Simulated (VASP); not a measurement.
# As (R-3m) in VASP: notebook

As is run at these levels: LDA; tasks: single point, relaxation of cell and atoms.

Program: VASP 6.6.1. These are calculated values, not measurements. Logs are shortened: lines on timing, memory, paths and dates and some standing lists are left out, and cuts for length are marked.

## Step 1: The cell of the first run

It takes space group R-3m (No. 166, trigonal). The conventional cell has a = 3.760 Å, b = 3.760 Å, c = 9.992 Å, α = 90.00°, β = 90.00°, γ = 120.00°. As (site symmetry 3m) has 6 As at 2.52 to 2.99 Å within 3.3 Å.

## Step 2: Single point, LDA

File INCAR:

```
SYSTEM = As
ALGO = Normal ; EDIFF = 1E-6
ENCUT = 500 ; GGA = CA
GGA_COMPAT = .False. ; ISIF = 2
ISMEAR = -1 ; LASPH = .True.
LCHARG = .False. ; LREAL = .False.
LWAVE = .False. ; NBANDS = 12
NELM = 120 ; PREC = Accurate
SIGMA = 0.05
```

File KPOINTS:

```
k-points
0
Gamma
  11 11 11
  0 0 0
```

File POSCAR:

```
As
1.0
    1.8799563609      1.0853933110      3.3306725235
   -1.8799563609      1.0853933110      3.3306725235
    0.0000000000     -2.1707866220      3.3306725235
As
2
Direct
    0.7695418724      0.7695418724      0.7695418724
    0.2304581276      0.2304581276      0.2304581276
```

Potentials or basis: VASP PAW LDA potentials, release 64 (As).

Started as:

```
> cat potpaw_LDA.64/As/POTCAR > POTCAR
> mpirun -np 1 vasp_std > vasp.out
```

OUTCAR:

```text
SYSTEM = As
   EDIFF = 1E-6
   ENCUT = 500
   GGA = CA
   ISIF = 2
   ISMEAR = -1
   LASPH = .True.
   LREAL = .False.
   NELM = 120
   PREC = Accurate

 ion  position               nearest neighbor table
   1  0.770  0.770  0.770-   2 2.52   2 2.52   2 2.52
   2  0.230  0.230  0.230-   1 2.52   1 2.52   1 2.52

  LATTYP: Found a trigonal (rhomboedric) cell.
 ALAT       =     3.9756375611
 COS(alpha) =     0.5527895308

  Lattice vectors:

 A1 = (   1.8799563609,   1.0853933110,   3.3306725235)
 A2 = (  -1.8799563609,   1.0853933110,   3.3306725235)
 A3 = (   0.0000000000,  -2.1707866220,   3.3306725235)

Analysis of symmetry for initial positions (statically):
=====================================================================
 Subroutine PRICEL returns:
 Original cell was already a primitive cell.

 Routine SETGRP: Setting up the symmetry group for a
 trigonal (rhombohedral) supercell.

 Subroutine GETGRP returns: Found 12 space group operations
 (whereof 12 operations were pure point group operations)
 out of a pool of 12 trial point group operations.

The static configuration has the point symmetry D_3d.

Analysis of symmetry for dynamics (positions and initial velocities):
=====================================================================
 Subroutine PRICEL returns:
 Original cell was already a primitive cell.

 Routine SETGRP: Setting up the symmetry group for a
 trigonal (rhombohedral) supercell.

 Subroutine GETGRP returns: Found 12 space group operations
 (whereof 12 operations were pure point group operations)
 out of a pool of 12 trial point group operations.

The dynamic configuration has the point symmetry D_3d.

 Subroutine INISYM returns: Found 12 space group operations
 (whereof 12 operations are pure point group operations),
 and found     1 'primitive' translations

----------------------------------------------------------------------------------------

                                     Primitive cell

  volume of cell :      40.7773

  direct lattice vectors                    reciprocal lattice vectors
     1.879956361  1.085393311  3.330672524     0.265963620  0.153554168  0.100079888
    -1.879956361  1.085393311  3.330672524    -0.265963620  0.153554168  0.100079888
     0.000000000 -2.170786622  3.330672524     0.000000000 -0.307108336  0.100079888

  length of vectors
     3.975637561  3.975637561  3.975637561     0.323003891  0.323003891  0.323003891

[... 88 lines left out ...]
   POTIM  = 0.5000    time-step for ionic-motion
   TEBEG  =    0.0;   TEEND  =   0.0 temperature during run
   PSTRESS=    0.0 pullay stress
   NELECT =      10.0000    total number of electrons
   NUPDOWN=      -1.0000    fix difference up-down
   EMIN   =  10.00;   EMAX   =-10.00  energy-range for DOS
   EFERMI =   0.00;   METHOD = LEGACY
   ISMEAR =    -1;   SIGMA  =   0.05  broadening in eV -4-tet -1-fermi 0-gaus
   EFERMI_NEDOS =   21; number of points for ismear=-14 and -15
   IALGO  =     38    algorithm
   IMIX   =      4    mixing-type and parameters
     AMIX     =   0.40;   BMIX     =  1.00
     AMIX_MAG =   1.60;   BMIX_MAG =  1.00
  volume/ion in A,a.u.               =      20.39       137.59
  Fermi-wavevector in a.u.,A,eV,Ry     =   1.024713  1.936426 14.286610  1.050036
  Thomas-Fermi vector in A             =   2.158514
   LORBIT       =      0    0 simple, 1 ext, 2 COOP (PROOUT), +10 PAW based schemes
   GGA     = CA    functional components
   LHFCALC =     F    Hartree Fock is set to
   AEXX    =    0.0000 exact exchange contribution
   IVDW    =     0    specifies the selected vdW correction
   LEPSILON=     F    determine dielectric tensor
   LRPA    =     F    only Hartree local field effects (RPA)
 non-spin polarized calculation
  energy-cutoff  :      500.00
  volume of cell :       40.78
 maximum number of plane-waves:      1050
 NGX is ok and might be reduce to    30

 number of electron      10.0000001 magnetization

 Free energy of the ion-electron system (eV)
  ---------------------------------------------------
  ext. energy  EPLUGINS =         0.00000000
  ---------------------------------------------------
  free energy    TOTEN  =       -10.78789469 eV

  energy without entropy =      -10.78724266  energy(sigma->0) =      -10.78756868

 E-fermi :   6.0655     XC(G=0): -10.4122

 val. band max:        5.9607463071   @ k =   0.4545  -0.0000   0.0000
 cond. band min:       6.1821549752   @ k =   0.3636   0.1818   0.1818
 fundamental gap:      0.2214086681
 Fermi energy:         6.0655470194

 k-point     1 :       0.0000    0.0000    0.0000
  band No.  band energies     occupation
      1      -9.3342      2.00000
      2       0.5127      2.00000
      3       3.6024      2.00000
      4       3.8828      2.00000
      5       3.8828      2.00000
      6       8.1353      0.00000
      7       9.1693      0.00000
      8       9.1693      0.00000
      9      12.4772      0.00000
     10      12.4772      0.00000
     11      12.9078      0.00000
     12      14.5992      0.00000
[... 331 lines left out ...]
 k-point    24 :      -0.1818    0.1818    0.0000
  band No.  band energies     occupation
      1      -8.1071      2.00000
      2      -2.6255      2.00000
      3       1.8733      2.00000
      4       4.4900      2.00000
      5       4.5240      2.00000
      6       6.6215      0.00003
      7       7.0748      0.00000
      8       9.9078      0.00000
      9      11.3533      0.00000
     10      13.5278      0.00000
     11      16.0121      0.00000
     12      16.0471      0.00000

 [... further k-points ...]

------------------------ aborting loop because EDIFF is reached ----------------------------------------

  FORCE on cell =-STRESS in cart. coord.  units (eV):
  Direction    XX          YY          ZZ          XY          YZ          ZX
  --------------------------------------------------------------------------------------
  -------------------------------------------------------------------------------------
  Total        0.1256933      0.1256933      0.0782084      0.0000000     -0.0000000      0.0000000
  in kB        4.9386102      4.9386102      3.0728807      0.0000000     -0.0000000      0.0000000
  external PRESSURE =       4.3167004 kB  Pullay stress =       0.0000000 kB

 VOLUME and BASIS-vectors are now :
 -----------------------------------------------------------------------------
  energy-cutoff  :      500.00
  volume of cell :       40.78
      direct lattice vectors                 reciprocal lattice vectors
     1.879956361  1.085393311  3.330672524     0.265963620  0.153554168  0.100079888
    -1.879956361  1.085393311  3.330672524    -0.265963620  0.153554168  0.100079888
     0.000000000 -2.170786622  3.330672524     0.000000000 -0.307108336  0.100079888

 POSITION                                       TOTAL-FORCE (eV/Angst)
 -----------------------------------------------------------------------------------
      0.00000      0.00000      7.68928         0.000000     -0.000000     -0.066130
      0.00000      0.00000      2.30274         0.000000      0.000000      0.066130
 -----------------------------------------------------------------------------------
    total drift:                                0.000000     -0.000000      0.000000

  FREE ENERGIE OF THE ION-ELECTRON SYSTEM (eV)
  ---------------------------------------------------
  free  energy   TOTEN  =       -10.7878946899 eV

  energy  without entropy=      -10.7872426613  energy(sigma->0) =      -10.78756868
```

stdout:

```text
POSCAR found type information on POSCAR As
 POSCAR found :  1 types and       2 ions
 scaLAPACK will be used
 LDA part: xc-table for (Slater(with rela. corr.)+CA(PZ))
 , standard interpolation
 POSCAR, INCAR and KPOINTS ok, starting setup
 FFT: planning ... GRIDC
 FFT: planning ... GRID_SOFT
 FFT: planning ... GRID
 WAVECAR not read
 entering main loop
```

It took 50 s on 1 thread of Intel Xeon 8481C, shared host; peak memory 0.18 GiB.

What came out:

- Free energy: -10.7879 eV
- Pressure: 0.4 GPa
- Largest force: 0.066 eV/Å
- Band gap on the k mesh: zero (bands 5 and 6 overlap by 0.22 eV)

Forces on the atoms (eV/Å):
```
As   0.000  0.000 -0.066
As   0.000  0.000  0.066
```

Stress tensor (GPa, compression positive):
```
0.49 0.00 0.00
0.00 0.49 0.00
0.00 0.00 0.31
```

## Step 3: Relaxation of cell and atoms, LDA

This run uses another cell than the first one, of 20.24 Å³/atom.

File INCAR:

```
ALGO     = Normal         # electronic algorithm
EDIFF    = 1E-7           # SCF threshold, eV
EDIFFG   = -0.005         # ionic threshold
ENCUT    = 500            # plane-wave cutoff, eV
GGA      = CA             # functional
GGA_COMPAT= F            
IBRION   = 2              # ionic algorithm
ISIF     = 3              # what is computed and relaxed
ISMEAR   = -1             # smearing method
LASPH    = T              # aspherical terms in the spheres
LCHARG   = F              # write CHGCAR
LREAL    = F              # projectors in reciprocal space
LWAVE    = F              # write WAVECAR
NELM     = 120            # most SCF steps
NELMIN   = 4            
NSW      = 100            # ionic steps
PREC     = Accurate       # precision mode
SIGMA    = 0.05           # smearing width, eV
```

File KPOINTS:

```
k-points
0
Gamma
  11 11 11
```

File POSCAR:

```
As
1.0
    1.8424025153      1.0637115881      3.4423263150
   -1.8424025153      1.0637115881      3.4423263150
    0.0000000000     -2.1274231763      3.4423263150
As
2
Direct
    0.7740000000      0.7740000000      0.7740000000
    0.2260000000      0.2260000000      0.2260000000
```

Potentials or basis: VASP PAW LDA potentials, release 64 (As).

Started as:

```
> cat potpaw_LDA.64/As/POTCAR > POTCAR
> mpirun -np 1 vasp_std > vasp.out
```

OUTCAR:

```text
EDIFF = 1E-7
   EDIFFG = -0.005
   ENCUT = 500
   GGA = CA
   IBRION = 2
   ISIF = 3
   ISMEAR = -1
   LASPH = T
   LREAL = F
   NELM = 120
   NELMIN = 4
   NSW = 100
   PREC = Accurate

 ion  position               nearest neighbor table
   1  0.774  0.774  0.774-   2 2.46   2 2.46   2 2.46
   2  0.226  0.226  0.226-   1 2.46   1 2.46   1 2.46

  LATTYP: Found a trigonal (rhomboedric) cell.
 ALAT       =     4.0466702151
 COS(alpha) =     0.5854247172

  Lattice vectors:

 A1 = (   1.8424025153,   1.0637115881,   3.4423263150)
 A2 = (  -1.8424025153,   1.0637115881,   3.4423263150)
 A3 = (   0.0000000000,  -2.1274231763,   3.4423263150)

Analysis of symmetry for initial positions (statically):
=====================================================================
[... 373 lines left out ...]

 k-point     1 :       0.0000    0.0000    0.0000
  band No.  band energies     occupation
      1      -9.3254      2.00000
      2       0.4755      2.00000
      3       3.5996      2.00000
      4       3.8618      2.00000
      5       3.8618      2.00000
      6       8.1655      0.00000
      7       9.1578      0.00000
      8       9.1578      0.00000
      9      12.4150      0.00000
[... 265 lines left out ...]
 k-point    24 :      -0.1818    0.1818    0.0000
  band No.  band energies     occupation
      1      -8.1044      2.00000
      2      -2.6474      2.00000
      3       1.8666      2.00000
      4       4.4951      2.00000
      5       4.5438      2.00000
      6       6.5770      0.00004
      7       7.0181      0.00000
      8       9.9058      0.00000
      9      11.3502      0.00000

 [... further k-points ...]

------------------------ aborting loop because EDIFF is reached ----------------------------------------

  FORCE on cell =-STRESS in cart. coord.  units (eV):
  Direction    XX          YY          ZZ          XY          YZ          ZX
  --------------------------------------------------------------------------------------
  -------------------------------------------------------------------------------------
  Total       -0.0078117     -0.0078117      0.0034807      0.0000000     -0.0000000      0.0000000
  in kB       -0.3063551     -0.3063551      0.1365022      0.0000000     -0.0000000      0.0000000
  external PRESSURE =      -0.1587360 kB  Pullay stress =       0.0000000 kB
[... 17 lines left out ...]
  FREE ENERGIE OF THE ION-ELECTRON SYSTEM (eV)
  ---------------------------------------------------
  free  energy   TOTEN  =       -10.7883047909 eV

  energy  without entropy=      -10.7876262420  energy(sigma->0) =      -10.78796552

 reached required accuracy - stopping structural energy minimisation
```

OSZICAR:

```text
N       E                     dE             d eps       ncg     rms          rms(c)
DAV:   1     0.294997801173E+02    0.29500E+02   -0.43240E+03  2636   0.902E+02
DAV:   2    -0.959559454637E+01   -0.39095E+02   -0.38197E+02  4024   0.124E+02
DAV:   3    -0.107889388224E+02   -0.11933E+01   -0.11893E+01  3099   0.264E+01
[... 95 lines left out ...]
       N       E                     dE             d eps       ncg     rms          rms(c)
DAV:   1    -0.107883051950E+02   -0.53913E-06   -0.15102E-05  2702   0.225E-02    0.298E-03
DAV:   2    -0.107883049114E+02    0.28360E-06   -0.39819E-07  2677   0.463E-03    0.174E-03
DAV:   3    -0.107883047917E+02    0.11970E-06   -0.33877E-07  2625   0.329E-03    0.323E-04
DAV:   4    -0.107883047909E+02    0.79018E-09   -0.28745E-09  1314   0.470E-04
  13 F= -.10788305E+02 E0= -.10787966E+02  d E =-.417525E-05
```

CONTCAR:

```text
As
   1.00000000000000
     1.8838744775008744    1.0876554366388496    3.3230565912633887
    -1.8838744775008744    1.0876554366388496    3.3230565912633887
     0.0000000000000000   -2.1753108733763797    3.3230565912622665
  As
     2
Direct
     0.7690776826143718    0.7690776826143718    0.7690776826143694
     0.2309223173856284    0.2309223173856284    0.2309223173856308

  0.00000000E+00  0.00000000E+00  0.00000000E+00
  0.00000000E+00  0.00000000E+00  0.00000000E+00
```

It took 5.1 min on 1 thread of Intel Xeon 8481C, shared host; peak memory 0.19 GiB.

Results:

| Property | Result |
| --- | --- |
| Free energy | -10.7883 eV |
| Relaxed volume | 20.43 Å³/atom |
| Relaxed cell | a = 3.972 Å, b = 3.972 Å, c = 3.972 Å, α = 56.63°, β = 56.63°, γ = 56.63° |
| Space group after relaxing (to 0.1 Å) | R-3m (No. 166) |
| Energy gained by relaxing | 27.9 meV/atom |
| Ionic steps | 13 |
| Pressure after relaxing | 0.0 GPa |
| Largest force after relaxing | 0.004 eV/Å |
| Band gap on the k mesh | zero (bands 5 and 6 overlap by 0.21 eV) |

Forces on the atoms (eV/Å):
```
As   0.000  0.000  0.004
As   0.000  0.000 -0.004
```

Step by step:
```csv
step,energy change (eV),largest force (eV/Å),pressure (GPa),volume (Å³)
1,0.0000,0.8008,4.55,40.48
2,-0.0116,0.3737,-4.41,43.94
3,-0.0422,0.1194,-0.68,42.28
4,-0.0422,0.1316,-0.59,42.24
5,-0.0471,0.1007,-0.40,41.89
6,-0.0549,0.0230,0.37,40.85
7,-0.0551,0.0084,0.56,40.63
8,-0.0547,0.0925,-0.72,41.05
9,-0.0557,0.0372,-0.01,40.82
10,-0.0558,0.0013,0.04,40.83
11,-0.0558,0.0024,0.03,40.82
12,-0.0558,0.0042,-0.03,40.86
13,-0.0558,0.0038,-0.02,40.85
```

Final structure:
```
As
1.0
     1.88387    1.08766    3.32306
    -1.88387    1.08766    3.32306
     0.00000   -2.17531    3.32306
As
2
Direct
  0.76908 0.76908 0.76908
  0.23092 0.23092 0.23092
```

Levels at points of the mesh, in eV from the Fermi level:
```
           k point  band 3  band 4  band 5  band 6  band 7  band 8
(0.00, 0.00, 0.00)   -2.43   -2.17   -2.17    2.13    3.13    3.13
```

The gap in the log of VASP goes by the Fermi energy; the results here count the filled bands.